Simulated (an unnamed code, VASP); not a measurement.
KI in VASP and in the unnamed code

```
K I
1.0
    -0.25412    3.46845    3.46845
     3.46845   -0.25412    3.46845
     3.46845    3.46845   -0.25412
K I
1 1
Direct
  0.00000 0.00000 0.00000
  0.50000 0.50000 0.50000
```

Change from the starting cell: epitaxial_111 strain +5.0%.

Alike in both runs: task single point; functional r2SCAN; k mesh 6 × 6 × 6; no spin polarisation.

|  | VASP | unnamed code |
| --- | --- | --- |
| version | VASP 6.6.1 | unnamed code |
| potentials or method | VASP PAW PBE potentials, release 64 (K_sv, I) | plane waves, PAW |
| plane-wave cutoff (eV) | 520 | 500 |
| occupations | gaussian, width 0.01 eV | fixed |
| valence electrons in the cell | 16 | 26 |

```tsv
	VASP	unnamed code	unnamed code less VASP
gap on the k mesh at the Fermi level (eV)	4.28	4.28	+0.003
pressure (GPa)	-0.5	-0.5	+0.01
traceless stress, the component that is largest in VASP (GPa)	0.24	0.24	+0.001
```

VASP's potentials were made for PBE, not for r2SCAN. VASP's potentials hold 16 valence electrons a cell and the unnamed code's 26, so a difference there can come from the potentials and not from the codes.

Spin-orbit coupling is off throughout.
